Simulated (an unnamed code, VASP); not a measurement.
TaN in VASP and in the unnamed code

```
CELL_PARAMETERS angstrom
5.09761 0.00000 -0.00154
0.00000 7.20911 -0.00320
-2.54931 -0.00075 1.70864
ATOMIC_POSITIONS crystal
Ta 0.33333 0.16667 0.00000
Ta 0.66667 0.83333 0.00000
Ta 0.00000 0.50000 0.00000
N 0.00000 0.00000 0.00000
N 0.33333 0.66667 0.00000
N 0.66667 0.33333 0.00000
```

Change from the starting cell: band edges of the strained film's bulk.

Alike in both runs: task single point; functional PBE; k mesh 7 × 5 × 20; occupations gaussian, width 0.1 eV; no spin polarisation.

```csv
,VASP,unnamed code
version,VASP 6.6.1,unnamed code
potentials or method,"VASP PAW PBE potentials, release 64 (Ta_pv, N)","scalar-relativistic, plane waves, PAW"
plane-wave cutoff (eV),520,420
valence electrons in the cell,48,54
```

The unnamed code gave:

```
gap on the k mesh at the Fermi level (eV)                     : none
pressure (GPa)                                                : 16.1
traceless stress, the component that is largest in VASP (GPa) : 20.08
```

Q: Which values does VASP return?

A: gap on the k mesh at the Fermi level (eV): none; pressure (GPa): 17.0; traceless stress, the component that is largest in VASP (GPa): 20.34.

A gap of «none» marks a metal or a gap that the smearing closes. With one functional, cell and mesh, what is left measures potentials, basis and numerics. VASP's potentials hold 48 valence electrons a cell and the unnamed code's 54, so a difference there can come from the potentials and not from the codes.

Neither program's run includes spin-orbit coupling.

Cost of the runs:

- unnamed code: 8.2 s of wall time on 4 threads of an Arm Neoverse V2, started by `dft run input.yaml --threads 4 --pin off --max-ram 10240MiB --backend cpu --events-out ev --progress --plain --runs-dir out`.

Each run was timed once on a shared host, so it is rough. A run may also have computed things that aren't shown. The unnamed code was a development build.
